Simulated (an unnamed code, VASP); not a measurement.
**C: VASP beside the unnamed code**

The input INCAR:

```
SYSTEM = C
  PREC = Accurate
  ENCUT = 520
  EDIFF = 1E-6
  ISMEAR = -1
  SIGMA = 0.05
  LREAL = .FALSE.
  LASPH = .TRUE.
  NELM = 100
  ALGO = Normal
  ISIF = 2
  LWAVE = .FALSE.
  LCHARG = .FALSE.
  GGA = PE
  IBRION = 2
  NSW = 80
  EDIFFG = -0.02
```

KPOINTS

```
Automatic mesh
0
G
  14 14 3
  0 0 0
```

File POSCAR:

```
C
1.0
    2.5221000000      0.0000000000      0.0000000000
   -1.2610500000      2.1842026709      0.0000000000
    0.0000000000      0.0000000000     12.3557000000
C
12
Direct
    0.0000000000      0.0000000000      0.1875000000
    0.0000000000      0.0000000000      0.6875000000
    0.0000000000      0.0000000000      0.3125000000
    0.0000000000      0.0000000000      0.8125000000
    0.3333333333      0.6666666667      0.5208300000
    0.6666666667      0.3333333333      0.0208300000
    0.3333333333      0.6666666667      0.9791700000
    0.6666666667      0.3333333333      0.4791700000
    0.3333333333      0.6666666667      0.6458300000
    0.6666666667      0.3333333333      0.1458300000
    0.3333333333      0.6666666667      0.8541700000
    0.6666666667      0.3333333333      0.3541700000
```

Input for the unnamed code:

```yaml
crystal:
  lattice:
    - [2.5221, 0.0, 0.0]
    - [-1.26105, 2.1842026709, 0.0]
    - [0.0, 0.0, 12.3557]
  atoms:
    - { symbol: C, position: [0.0, 0.0, 0.1875] }
    - { symbol: C, position: [0.0, 0.0, 0.6875] }
    - { symbol: C, position: [0.0, 0.0, 0.3125] }
    - { symbol: C, position: [0.0, 0.0, 0.8125] }
    - { symbol: C, position: [0.3333333333, 0.6666666667, 0.52083] }
    - { symbol: C, position: [0.6666666667, 0.3333333333, 0.02083] }
    - { symbol: C, position: [0.3333333333, 0.6666666667, 0.97917] }
    - { symbol: C, position: [0.6666666667, 0.3333333333, 0.47917] }
    - { symbol: C, position: [0.3333333333, 0.6666666667, 0.64583] }
    - { symbol: C, position: [0.6666666667, 0.3333333333, 0.14583] }
    - { symbol: C, position: [0.3333333333, 0.6666666667, 0.85417] }
    - { symbol: C, position: [0.6666666667, 0.3333333333, 0.35417] }
kpoints:
  mp_grid: { grid: [14, 14, 3] }
scf:
  occupations: { method: fermi_dirac, width: 0.05 }
hamiltonian:
  xc: pbe
  pseudopotentials: { kind: paw }
output:
  forces: true
  stress: true
  populations: true
  efg: { contact_densities: true }
relax:
  f_tol: 0.02
  max_steps: 60
```

Alike in both runs: task relaxation of the atoms; functional PBE; k mesh 14 × 14 × 3; occupations fermi-dirac, width 0.05 eV; no spin polarisation.

|  | VASP | unnamed code |
| --- | --- | --- |
| version | VASP 6.6.1 | unnamed code |
| potentials or method | VASP PAW PBE potentials, release 64 (C) | plane-wave PAW, scalar-relativistic |
| plane-wave cutoff (eV) | 520 | 420 |
| valence electrons in the cell | 48 | 48 |

VASP gave:

| Property | Result |
| --- | --- |
| gap on the k mesh at the Fermi level, each at its own relaxed structure (eV) | 4.39 |

Q: What did the unnamed code give for the same quantities?

A: gap on the k mesh at the Fermi level, each at its own relaxed structure (eV): 4.40.

The unnamed code's warnings: stress scf threshold loose.

Time and hardware:

- unnamed code: 15 s of wall time on 1 thread (processor not recorded), started by `dft run input.yaml --threads 1 --pin off --max-ram 2560MiB --backend cpu --events-out ev --progress --plain --runs-dir out`.

Each time is that of a single run on a host shared with other jobs, which can slow it. The unnamed code's time covers its whole relaxation, of 5 steps. The unnamed code was a development build. These times show the scale of the cost.
